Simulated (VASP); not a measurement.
The system is PbSe.

```
Pb Se
1.0
     0.00000    3.42320    3.42320
     3.42320    0.00000    3.42320
     3.42320    3.42320    0.00000
Pb Se
1 1
Direct
  0.00000 0.00000 0.00000
  0.25000 0.25000 0.25000
```

Base run:

```yaml
Program: VASP 6.6.1
Functional: HF
Potentials_or_basis: VASP PAW PBE potentials, release 64 (Pb_d, Se)
Cutoff: 520 eV
k_mesh: 4 × 4 × 4
Occupations: gaussian, width 0.01 eV
Spin: no spin polarisation
```

Its results: band gap on the k mesh 5.49 eV (least direct gap 6.25 eV); pressure 3.0 GPa.

Q: The run is repeated on the same cell with these changes: functional from HF to r2SCANh; share of exact exchange from 1 to 0.1. What comes out?

A: Band gap on the k mesh 1.20 eV (least direct gap 1.78 eV); pressure -0.2 GPa.

Caveats: the structure was generated, so it needn't be the stable form of PbSe; the PAW data sets were made with another functional, which shifts forces and pressure a little; spin-orbit coupling is left out, which moves the levels of the heavy elements; the cell stands under pressure (at least some runs).

A k mesh can miss the band edges.

Wall times with 2 atoms in the input: r2SCANh single point, 13 min; HF single point, 20 min. They ran on one MPI rank of Intel Xeon Platinum 8259CL (Skylake/Cascade Lake). Launch command: `mpirun -np 1 vasp_std > vasp.out`. Each time covers all that its run computed. The hosts were shared with other jobs, which can slow a run.
